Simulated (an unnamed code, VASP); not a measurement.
InSb3 in VASP and in the unnamed code

The input INCAR:

```
PREC     = Accurate       # precision mode
ENCUT    = 520            # plane-wave cutoff, eV
EDIFF    = 1E-6           # SCF threshold, eV
ISMEAR   = 0              # smearing method
SIGMA    = 0.15           # smearing width, eV
LREAL    = False          # projectors in reciprocal space
LASPH    = True           # aspherical terms in the spheres
NELM     = 80             # most SCF steps
ALGO     = Fast           # electronic algorithm
ISIF     = 2              # what is computed and relaxed
LWAVE    = False          # write WAVECAR
LCHARG   = False          # write CHGCAR
GGA      = PS             # functional
IVDW     = 12             # dispersion correction
NBANDS   = 22             # bands
```

File KPOINTS:

```
Automatic mesh
0
Gamma
  12 12 12
```

POSCAR

```
InSb3
1.0
    0.0000000000      3.6620664019      3.6620664019
    3.6620664019      0.0000000000      3.6620664019
    3.6620664019      3.6620664019      0.0000000000
In Sb
1 3
Direct
   -0.0307203605     -0.0307203605      0.0307203605
    0.2500000000      0.2500000000      0.2500000000
    0.7500000000      0.7500000000      0.7500000000
    0.5000000000      0.5000000000      0.5000000000
```

Input for the unnamed code:

```yaml
crystal:
  lattice:
    - [0.0, 3.6620664019, 3.6620664019]
    - [3.6620664019, 0.0, 3.6620664019]
    - [3.6620664019, 3.6620664019, 0.0]
  atoms:
    - { symbol: In, position: [-0.0307203605, -0.0307203605, 0.0307203605] }
    - { symbol: Sb, position: [0.25, 0.25, 0.25] }
    - { symbol: Sb, position: [0.75, 0.75, 0.75] }
    - { symbol: Sb, position: [0.5, 0.5, 0.5] }
basis:
  ecutwfc: 420
kpoints:
  mp_grid: { grid: [12, 12, 12] }
hamiltonian:
  xc: pbesol
  dispersion: d3bj
scf:
  occupations: { method: gaussian, width: 0.15 }
output:
  forces: true
  stress: true
  eigenvalues: true
```

Alike in both runs: task single point; functional PBEsol; dispersion D3(BJ); k mesh 12 × 12 × 12; occupations gaussian, width 0.15 eV; no spin polarisation.

|  | VASP | unnamed code |
| --- | --- | --- |
| version | VASP 6.6.1 | unnamed code |
| potentials or method | VASP PAW PBE potentials, release 64 (In_d, Sb) | scalar-relativistic, plane waves, PAW |
| plane-wave cutoff (eV) | 520 | 420 |
| valence electrons in the cell | 28 | 58 |

```tsv
	VASP	unnamed code	unnamed code less VASP
gap on the k mesh at the Fermi level (eV)	none	none	-
pressure (GPa)	0.9	0.8	-0.02
traceless stress, the component that is largest in VASP (GPa)	-0.24	-0.24	+0.003
rms of the force components (eV/Å)	0.257	0.255	-0.0018
```

VASP's potentials were made for PBE, not for PBEsol. Atom by atom the forces differ by 0.002 eV/Å (rms over components). A gap of «none» marks a metal or a gap that the smearing closes. VASP's potentials hold 28 valence electrons a cell and the unnamed code's 58, so a difference there can come from the potentials and not from the codes.

Spin-orbit coupling is off throughout.

Time and hardware:

|  | VASP | unnamed code |
| --- | --- | --- |
| wall time | not given | 16 s |
| run on | 1 core | 1 thread |
| processor | virtual AMD Turin | AMD EPYC 9R45 (Zen 5) |
| launch command | `mpirun -np 1 vasp_std > vasp.out` | `dft run input.yaml --threads 1 --pin off --max-ram 2560MiB --backend cpu --events-out ev --progress --plain --runs-dir out` |

Each time is that of a single run on a host shared with other jobs, which can slow it. A run may also have computed things that aren't shown. The unnamed code was a development build.
